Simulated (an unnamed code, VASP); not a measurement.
**One calculation of Ti, two programs**

```
CELL_PARAMETERS angstrom
2.93858 0.00000 0.00000
-1.46929 2.54489 0.00000
0.00000 0.00000 4.65043
ATOMIC_POSITIONS crystal
Ti 0.33333 0.66667 0.25000
Ti 0.66667 0.33333 0.75000
```

Alike in both runs: functional PBE; k mesh 18 × 18 × 10; occupations gaussian, width 0.1 eV; no spin polarisation.

The unnamed code relaxed the structure, and its values are those at the end. VASP's run is a single point on that final structure, the one shown.

|  | VASP | unnamed code |
| --- | --- | --- |
| version | VASP 6.6.1 | unnamed code |
| potentials or method | VASP PAW PBE potentials, release 64 (Ti_sv) | scalar-relativistic, plane waves, PAW |
| plane-wave cutoff (eV) | 520 | 420 |
| valence electrons in the cell | 24 | 24 |

```csv
,VASP,unnamed code,unnamed code less VASP
gap on the k mesh at the Fermi level (eV),none,none,-
pressure (GPa),-0.2,0.0,+0.24
```

A gap of «none» marks a metal or a gap that the smearing closes. With one functional, cell and mesh, what is left measures potentials, basis and numerics.

Time and hardware:

|  | unnamed code | VASP |
| --- | --- | --- |
| wall time | 6.1 s | not given |
| run on | 4 threads | 1 core |
| processor | Intel Xeon Platinum 8488C (Sapphire Rapids) | Intel Xeon 8259CL |
| launch command | `dft run input.yaml --threads 4 --pin off --max-ram 11264MiB --backend cpu --events-out ev --progress --plain --runs-dir out` | `mpirun -np 1 vasp_std > vasp.out` |

Each run was timed once on a host shared with other jobs, which can slow it. The unnamed code's time covers its whole relaxation, of 5 steps. The unnamed code was a development build. These times show the scale of the cost.
